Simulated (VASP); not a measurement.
# SiC (F-43m) in VASP: notebook

The runs below take SiC through elastic constants, with LDA.

Program: VASP 6.6.1. These are calculated values, not measurements. Logs are shortened: lines on timing, memory, paths and dates and some standing lists are left out, and cuts for length are marked.

### 1 The cell of the first run

It takes space group F-43m (No. 216, cubic). Conventional cell: a = 4.222 Å, b = 4.222 Å, c = 4.222 Å, α = 90.00°, β = 90.00°, γ = 90.00°. Within 2.4 Å of Si (site symmetry -43m) lie 4 C at 1.83 Å. C (site symmetry -43m) has 4 Si at 1.83 Å within 2.4 Å.

### 2 Elastic constants, LDA

File INCAR:

```
PREC     = Accurate       # precision mode
ENCUT    = 600            # plane-wave cutoff, eV
EDIFF    = 1E-8           # SCF threshold, eV
ISMEAR   = 0              # smearing method
SIGMA    = 0.01           # smearing width, eV
LREAL    = F              # projectors in reciprocal space
LASPH    = T              # aspherical terms in the spheres
NELM     = 80             # most SCF steps
ALGO     = Normal         # electronic algorithm
ISIF     = 3              # what is computed and relaxed
LWAVE    = F              # write WAVECAR
LCHARG   = F              # write CHGCAR
IBRION   = 6              # ionic algorithm
NFREE    = 2            
POTIM    = 0.015          # step
NSW      = 1              # ionic steps
```

File KPOINTS:

```
regular mesh
0
Gamma
  8 8 8
```

File POSCAR:

```
SiC
1.0
    0.0000000000      2.1107906156      2.1107906156
    2.1107906156      0.0000000000      2.1107906156
    2.1107906156      2.1107906156      0.0000000000
Si C
1 1
Direct
    0.0000000000      0.0000000000      0.0000000000
    0.7500000000      0.7500000000      0.7500000000
```

Potentials or basis: VASP PAW LDA potentials, release 64 (Si, C).

Run with:

```console
> cat potpaw_LDA.64/Si/POTCAR potpaw_LDA.64/C/POTCAR > POTCAR
> mpirun -np 1 vasp_std > vasp.out
```

OUTCAR:

```text
PREC = Accurate
   ENCUT = 600
   EDIFF = 1E-8
   ISMEAR = 0
   LREAL = F
   LASPH = T
   NELM = 80
   ISIF = 3
   IBRION = 6
   NFREE = 2
   POTIM = 0.015
   NSW = 1

 ion  position               nearest neighbor table
   1  0.000  0.000  0.000-   2 1.83   2 1.83   2 1.83   2 1.83
   2  0.750  0.750  0.750-   1 1.83   1 1.83   1 1.83   1 1.83

  LATTYP: Found a face centered cubic cell.
 ALAT       =     4.2215812312

  Lattice vectors:

 A1 = (   0.0000000000,   2.1107906156,   2.1107906156)
 A2 = (   2.1107906156,   0.0000000000,   2.1107906156)
 A3 = (   2.1107906156,   2.1107906156,   0.0000000000)

Analysis of symmetry for initial positions (statically):
=====================================================================
 Subroutine PRICEL returns:
 Original cell was already a primitive cell.

 Routine SETGRP: Setting up the symmetry group for a
 face centered cubic supercell.

 Subroutine GETGRP returns: Found 24 space group operations
 (whereof 24 operations were pure point group operations)
 out of a pool of 48 trial point group operations.

The static configuration has the point symmetry T_d .

Analysis of symmetry for dynamics (positions and initial velocities):
=====================================================================
 Subroutine PRICEL returns:
 Original cell was already a primitive cell.

 Routine SETGRP: Setting up the symmetry group for a
 face centered cubic supercell.

 Subroutine GETGRP returns: Found 24 space group operations
 (whereof 24 operations were pure point group operations)
 out of a pool of 48 trial point group operations.

The dynamic configuration has the point symmetry T_d .

 Subroutine INISYM returns: Found 24 space group operations
 (whereof 24 operations are pure point group operations),
 and found     1 'primitive' translations

----------------------------------------------------------------------------------------

                                     Primitive cell

  volume of cell :      18.8090

  direct lattice vectors                    reciprocal lattice vectors
     0.000000000  2.110790616  2.110790616    -0.236878067  0.236878067  0.236878067
     2.110790616  0.000000000  2.110790616     0.236878067 -0.236878067  0.236878067
     2.110790616  2.110790616  0.000000000     0.236878067  0.236878067 -0.236878067

  length of vectors
     2.985108716  2.985108716  2.985108716     0.410284847  0.410284847  0.410284847

  position of ions in fractional coordinates (direct lattice)
     0.000000000  0.000000000  0.000000000
     0.750000000  0.750000000  0.750000000

  ion indices of the primitive-cell ions
   primitive index   ion index
                 1           1
                 2           2

----------------------------------------------------------------------------------------

 KPOINTS: regular mesh

Automatic generation of k-mesh.
 Grid dimensions read from file:
 generate k-points for:    8    8    8

 Generating k-lattice:

  Cartesian coordinates                     Fractional coordinates (reciprocal lattice)
    -0.029609758  0.029609758  0.029609758     0.125000000  0.000000000  0.000000000
     0.029609758 -0.029609758  0.029609758     0.000000000  0.125000000  0.000000000
     0.029609758  0.029609758 -0.029609758     0.000000000  0.000000000  0.125000000

  Length of vectors
     0.051285606  0.051285606  0.051285606

  Shift w.r.t. Gamma in fractional coordinates (k-lattice)
     0.000000000  0.000000000  0.000000000

 Subroutine IBZKPT returns following result:
 ===========================================

 Found     29 irreducible k-points:

 Following reciprocal coordinates:
            Coordinates               Weight
  0.000000  0.000000  0.000000      1.000000
  0.125000  0.000000  0.000000      8.000000
  0.250000  0.000000  0.000000      8.000000
  0.375000  0.000000  0.000000      8.000000
  0.500000  0.000000  0.000000      4.000000
  0.125000  0.125000  0.000000      6.000000
[... 16 lines left out ...]
  0.500000  0.250000  0.125000     48.000000
 -0.375000  0.250000  0.125000     24.000000
[... 38 lines left out ...]
     AMIX     =   0.40;   BMIX     =  1.00
     AMIX_MAG =   1.60;   BMIX_MAG =  1.00
  volume/ion in A,a.u.               =       9.40        63.46
  Fermi-wavevector in a.u.,A,eV,Ry     =   1.231165  2.326565 20.623273  1.515768
  Thomas-Fermi vector in A             =   2.365985
   LORBIT       =      0    0 simple, 1 ext, 2 COOP (PROOUT), +10 PAW based schemes
   GGA     = CA    functional components
   LHFCALC =     F    Hartree Fock is set to
   AEXX    =    0.0000 exact exchange contribution
   IVDW    =     0    specifies the selected vdW correction
   LEPSILON=     F    determine dielectric tensor
   LRPA    =     F    only Hartree local field effects (RPA)
 finite differences with symmetry
 non-spin polarized calculation
 Gauss-broadening in eV      SIGMA  =   0.01
  energy-cutoff  :      600.00
  volume of cell :       18.81
 maximum number of plane-waves:       638
   NGX = 11   NGY = 11   NGZ = 11

--------------------------------------- Ionic step        1  -------------------------------------------

 number of electron       7.9999999 magnetization

 Free energy of the ion-electron system (eV)
  ---------------------------------------------------
  ext. energy  EPLUGINS =         0.00000000
  ---------------------------------------------------
  free energy    TOTEN  =       -16.55260233 eV

  energy without entropy =      -16.55260233  energy(sigma->0) =      -16.55260233

------------------------ aborting loop because EDIFF is reached ----------------------------------------

  FORCE on cell =-STRESS in cart. coord.  units (eV):
  Direction    XX          YY          ZZ          XY          YZ          ZX
  --------------------------------------------------------------------------------------
  -------------------------------------------------------------------------------------
  Total        2.3809334      2.3809334      2.3809334     -0.0000000      0.0000000     -0.0000000
  in kB      202.8114000    202.8114000    202.8114000     -0.0000000      0.0000000     -0.0000000
  external PRESSURE =     202.8114000 kB  Pullay stress =       0.0000000 kB
[... 89 lines left out ...]
  FREE ENERGIE OF THE ION-ELECTRON SYSTEM (eV)
  ---------------------------------------------------
  free  energy   TOTEN  =       -16.5105714153 eV

  energy  without entropy=      -16.5105714153  energy(sigma->0) =      -16.51057142

[... ionic steps 4 to 14 ...]

--------------------------------------- Ionic step       15  -------------------------------------------

 number of electron       7.9999999 magnetization

------------------------ aborting loop because EDIFF is reached ----------------------------------------
[... 67 lines left out ...]
--------------------------------------- Ionic step       17  -------------------------------------------

 number of electron       8.0000000 magnetization

 Free energy of the ion-electron system (eV)
  ---------------------------------------------------
  ext. energy  EPLUGINS =         0.00000000
  ---------------------------------------------------
  free energy    TOTEN  =       -16.54997809 eV

  energy without entropy =      -16.54997809  energy(sigma->0) =      -16.54997809

 E-fermi :   9.3226     XC(G=0): -11.9673

 val. band max:        9.2552325035   @ k =   0.0000   0.0000   0.0000
 cond. band min:      10.4000130653   @ k =   0.5000   0.5000   0.0000
 fundamental gap:      1.1447805618
 Fermi energy:         9.3225834235

 k-point     1 :       0.0000    0.0000    0.0000
  band No.  band energies     occupation
      1      -6.8970      2.00000
      2       9.1100      2.00000
      3       9.1838      2.00000
      4       9.2552      2.00000
      5      16.6098      0.00000
      6      17.0372      0.00000
      7      17.0630      0.00000
      8      17.0899      0.00000
[... 243 lines left out ...]
 k-point    24 :      -0.3750    0.2500    0.1250
  band No.  band energies     occupation
      1      -2.2114      2.00000
      2       0.9173      2.00000
      3       5.3364      2.00000
      4       6.7457      2.00000
      5      14.5247      0.00000
      6      17.0581      0.00000
      7      19.9901      0.00000
      8      20.9446      0.00000

 [... further k-points ...]
[... 5 lines left out ...]
  --------------------------------------------------------------------------------------
  -------------------------------------------------------------------------------------
  Total        2.3798506      2.3874195      2.3874195      0.0000000     -0.1977576      0.0000000
  in kB      202.7191660    203.3639017    203.3639017      0.0000000    -16.8452819      0.0000000
  external PRESSURE =     203.1489898 kB  Pullay stress =       0.0000000 kB
[... 17 lines left out ...]
  FREE ENERGIE OF THE ION-ELECTRON SYSTEM (eV)
  ---------------------------------------------------
  free  energy   TOTEN  =       -16.5499780928 eV

  energy  without entropy=      -16.5499780928  energy(sigma->0) =      -16.54997809

 INTERNAL STRAIN TENSORS FROM STRAINED CELLS
 ============================================

 INTERNAL STRAIN TENSOR FOR ION    1 for displacements in x,y,z  (eV/Angst):
          X           Y           Z          XY          YZ          ZX
  --------------------------------------------------------------------------------
  x     0.00000    -0.00000    -0.00000    -0.00000   -13.18413    -0.00000
  y     0.00000     0.00000    -0.00000    -0.00000     0.00000   -13.18423
  z     0.00000     0.00000    -0.00000   -13.18388    -0.00000    -0.00000

 INTERNAL STRAIN TENSORS FROM DISPLACED ATOMS
 ============================================

 INTERNAL STRAIN TENSOR FOR ION    1 for displacements in x,y,z  (eV/Angst):
          X           Y           Z          XY          YZ          ZX
  --------------------------------------------------------------------------------
  x     0.00000     0.00000     0.00000     0.00000   -13.18284     0.00000
  y     0.00000     0.00000     0.00000     0.00000     0.00000   -13.18284
  z     0.00000     0.00000     0.00000   -13.18284     0.00000     0.00000

 INTERNAL STRAIN TENSOR FOR ION    2 for displacements in x,y,z  (eV/Angst):
          X           Y           Z          XY          YZ          ZX
  --------------------------------------------------------------------------------
  x     0.00000     0.00000     0.00000     0.00000    13.18244     0.00000
  y     0.00000     0.00000     0.00000     0.00000     0.00000    13.18244
  z     0.00000     0.00000     0.00000    13.18244     0.00000     0.00000

 Eigenvectors and eigenvalues of the dynamical matrix
 ----------------------------------------------------

   1 f  =   26.031415 THz   163.560204 2PiTHz  868.314540 cm-1   107.657234 meV
             X         Y         Z           dx          dy          dz
      0.000000  0.000000  0.000000     0.000000    0.547349    0.000000
      3.166186  3.166186  3.166186    -0.000000   -0.836905    0.000000
[... 21 lines left out ...]
   6 f/i=    0.000980 THz     0.006160 2PiTHz    0.032704 cm-1     0.004055 meV
             X         Y         Z           dx          dy          dz
      0.000000  0.000000  0.000000     0.000000    0.000000    0.836905
      3.166186  3.166186  3.166186     0.000000    0.000000    0.547349

--------------------------------------------------------------------------------------------------------

 ELASTIC MODULI CONTR FROM IONIC RELAXATION (kBar)
 Direction    XX          YY          ZZ          XY          YZ          ZX
 --------------------------------------------------------------------------------
 XX          -0.0000      0.0000      0.0000      0.0000      0.0000      0.0000
 YY           0.0000     -0.0000      0.0000      0.0000      0.0000      0.0000
 ZZ           0.0000      0.0000     -0.0000      0.0000      0.0000      0.0000
 XY           0.0000      0.0000      0.0000   -634.5839      0.0000      0.0000
 YZ           0.0000      0.0000      0.0000      0.0000   -634.5839      0.0000
 ZX           0.0000      0.0000      0.0000      0.0000      0.0000   -634.5839
 --------------------------------------------------------------------------------

 TOTAL ELASTIC MODULI (kBar)
 Direction    XX          YY          ZZ          XY          YZ          ZX
 --------------------------------------------------------------------------------
 XX        4556.8069   1962.4048   1962.4048     -0.0000      0.0000     -0.0000
 YY        1962.4048   4556.8069   1962.4048     -0.0000     -0.0000      0.0000
 ZZ        1962.4048   1962.4048   4556.8069      0.0000      0.0000      0.0000
 XY          -0.0000     -0.0000      0.0000   2825.6239      0.0000     -0.0000
 YZ           0.0000     -0.0000      0.0000      0.0000   2825.6239      0.0000
 ZX          -0.0000      0.0000      0.0000     -0.0000      0.0000   2825.6239
 --------------------------------------------------------------------------------
```

Wall time 6.7 min (1 thread of AMD EPYC, shared host); peak memory 0.15 GiB.

Results:

- Elastic constants C11, C12, C44: 476, 217, 283 GPa
- Voigt bulk modulus: 303 GPa
- Highest phonon frequency at Γ, LO-TO splitting left out: 868 cm⁻¹

Phonon frequencies in cm⁻¹ (negative: imaginary):
| q point | frequencies |
| --- | --- |
| (0.000, 0.000, 0.000) | 0 0 0 868 868 868 |

Elastic tensor in Voigt notation (GPa, in the Cartesian axes of the cell as first typed):
```
476 217 217   0   0   0
217 476 217   0   0   0
217 217 476   0   0   0
  0   0   0 283   0   0
  0   0   0   0 283   0
  0   0   0   0   0 283
```

Clamped-ion elastic tensor (GPa):
```
476 217 217   0   0   0
217 476 217   0   0   0
217 217 476   0   0   0
  0   0   0 346   0   0
  0   0   0   0 346   0
  0   0   0   0   0 346
```

Pressure term: the cell is under a pressure of 20.3 GPa, the mean of the first three numbers on OUTCAR's first "in kB" line. VASP's IBRION = 6 tables leave the pressure out of the nine constants of the upper-left block (C11, C12, …, C33). This is a convention, and it matters only for a stressed cell: the moduli and the test of stability need the slopes of stress against strain, which include it. So 20.3 GPa was added to those nine, and the others, such as C44, are unchanged. That makes C11 476 GPa in place of 456, and the Voigt bulk modulus 303 GPa in place of 283. The table in the OUTCAR excerpt is as VASP printed it.

Caveat: the cell is under stress, which shifts elastic constants.

### 3 Elastic constants, LDA

This run uses another cell than the first one, of 10.14 Å³/atom, 1.078 times its volume.

File INCAR:

```
PREC     = Accurate       # precision mode
ENCUT    = 600            # plane-wave cutoff, eV
EDIFF    = 1E-8           # SCF threshold, eV
ISMEAR   = 0              # smearing method
SIGMA    = 0.01           # smearing width, eV
LREAL    = False          # projectors in reciprocal space
LASPH    = True           # aspherical terms in the spheres
NELM     = 80             # most SCF steps
ALGO     = Normal         # electronic algorithm
ISIF     = 3              # what is computed and relaxed
LWAVE    = False          # write WAVECAR
LCHARG   = False          # write CHGCAR
GGA      = CA             # functional
NBANDS   = 11             # bands
IBRION   = 6              # ionic algorithm
NFREE    = 2            
POTIM    = 0.015          # step
NSW      = 1              # ionic steps
```

File KPOINTS:

```
Automatic mesh
0
Gamma
  8 8 8
```

File POSCAR:

```
SiC
1.0
    0.0000000000      2.1644889077      2.1644889077
    2.1644889077      0.0000000000      2.1644889077
    2.1644889077      2.1644889077      0.0000000000
Si C
1 1
Direct
    0.0000000000      0.0000000000      0.0000000000
    0.7500000000      0.7500000000      0.7500000000
```

Potentials or basis: VASP PAW LDA potentials, release 64 (Si, C).

Run with:

```console
> cat potpaw_LDA.64/Si/POTCAR potpaw_LDA.64/C/POTCAR > POTCAR
> mpirun -np 1 vasp_std > vasp.out
```

Run time: 8.9 min. Hardware: 1 thread of AMD EPYC, shared host; peak memory 0.15 GiB.

The run converged. Its results:

```
Elastic constants C11, C12, C44                         : 403, 143, 253 GPa
Voigt bulk modulus                                      : 229 GPa
Highest phonon frequency at Γ, LO-TO splitting left out : 798 cm⁻¹
```

Phonon frequencies in cm⁻¹ (negative: imaginary):
```tsv
q point	frequencies
(0.000, 0.000, 0.000)	0 0 0 798 798 798
```

Elastic tensor in Voigt notation (GPa, in the Cartesian axes of the cell as first typed):
```
403 143 143   0   0   0
143 403 143   0   0   0
143 143 403   0   0   0
  0   0   0 253   0   0
  0   0   0   0 253   0
  0   0   0   0   0 253
```

Clamped-ion elastic tensor (GPa):
```
403 143 143   0   0   0
143 403 143   0   0   0
143 143 403   0   0   0
  0   0   0 284   0   0
  0   0   0   0 284   0
  0   0   0   0   0 284
```

Pressure term: here the cell is under a pressure of 0.26 GPa, so 0.26 GPa was added to the nine constants of the upper-left block (C11, C12, …, C33). That makes C11 403 GPa in place of 402.
